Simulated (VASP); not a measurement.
Write the native input for VASP 6.6.1 that does the following.

```
Task                   : single point
Functional             : PBEsol
Potentials or basis    : VASP PAW PBE potentials, release 64 (Na_pv, Ca_sv)
Cutoff                 : 520 eV
k mesh                 : 8 × 6 × 8
Occupations            : gaussian, width 0.1 eV
Spin                   : no spin polarisation
Dipole correction      : no
Further INCAR settings : ALGO = Normal; EDIFF = 1e-07; NBANDS = 24
```

The structure of Na3Ca lies in POSCAR:

```
Na3Ca
1.0
    5.6247133354      0.0512973171      0.0000000000
    0.0512973171      5.7897429088      0.0000000000
    0.0000000000      0.0000000000      5.3859505621
Na Ca
3 1
Direct
    0.0000000000      0.5000000000      0.5108168612
    0.5000000000      0.0000000000      0.5195153237
    0.5000000000      0.5000000000     -0.0003807066
    0.0000000000      0.0000000000     -0.0299514782
```

This cell differs from its parent crystal: strained and its atoms moved.

One way to write it, as run:

INCAR

```
  PREC = Accurate
  ENCUT = 520
  EDIFF = 1E-7
  ISMEAR = 0
  SIGMA = 0.1
  LREAL = F
  LASPH = T
  NELM = 100
  ALGO = Normal
  ISIF = 2
  LWAVE = F
  LCHARG = F
  GGA = PS
  NBANDS = 24
```

KPOINTS

```
regular mesh
0
Gamma
  8 6 8
```

Potentials or basis: VASP PAW PBE potentials, release 64 (Na_pv, Ca_sv).

Command:

```sh
$ cat potpaw_PBE.64/Na_pv/POTCAR potpaw_PBE.64/Ca_sv/POTCAR > POTCAR
$ mpirun -np 1 vasp_std > vasp.out
```

Results of the run:

| Item | Value |
| --- | --- |
| Pressure | -1.1 GPa |
| Largest force | 0.256 eV/Å |

Caveat: the cell differs from its parent crystal (strained and its atoms moved); the PAW data sets were made with another functional, which shifts forces and pressure a little.

Wall time 8 min on 1 thread of Intel(R) Xeon(R) Platinum 8488C (Sapphire Rapids) (shared host), peak memory 0.59 GiB.
